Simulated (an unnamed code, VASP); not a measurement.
# HfN in VASP and in the unnamed code

```
Hf N
1.0
     0.00000    2.45482    2.77689
     2.45482    0.00000    2.77689
     2.45482    2.45482    0.00000
Hf N
1 1
Direct
  0.00000 0.00000 0.00000
  0.75000 0.75000 0.75000
```

Change from the starting cell: strain +0.1312 x Voigt [0, 0, 1, 0, 0, 0], atoms carried along.

Alike in both runs: task single point; functional r2SCAN; k mesh 16 × 16 × 16; occupations gaussian, width 0.15 eV; no spin polarisation.

```csv
,VASP,unnamed code
version,VASP 6.6.1,unnamed code
potentials or method,"VASP PAW PBE potentials, release 64 (Hf_pv, N)","scalar-relativistic, plane waves, PAW"
plane-wave cutoff (eV),520,500
valence electrons in the cell,15,31
```

|  | VASP | unnamed code | unnamed code less VASP |
| --- | --- | --- | --- |
| gap on the k mesh at the Fermi level (eV) | none | none | - |
| pressure (GPa) | -22.4 | -21.1 | +1.29 |
| traceless stress, the component that is largest in VASP (GPa) | -14.54 | -14.40 | +0.145 |

VASP's potentials were made for PBE, not for r2SCAN. A gap of «none» marks a metal or a gap that the smearing closes. The functional is the same, so the differences come from potentials, cutoffs and numerics. VASP's potentials hold 15 valence electrons a cell and the unnamed code's 31, so a difference there can come from the potentials and not from the codes.

Neither program's run includes spin-orbit coupling.

Time and hardware:

|  | VASP | unnamed code |
| --- | --- | --- |
| wall time | not given | 85 s |
| run on | 1 core | 1 thread |
| processor | Intel Xeon Platinum 8375C (Ice Lake) | Intel Xeon at 2.5 GHz (Skylake/Cascade Lake) |
| launch command | `mpirun -np 1 vasp_std > vasp.out` | `dft run input.yaml --threads 1 --pin off --max-ram 2560MiB --backend cpu --events-out ev --progress --plain --runs-dir out` |

Each run was timed once on a host shared with other jobs, which can slow it. A time includes anything else that the run computed. The unnamed code was a development build.
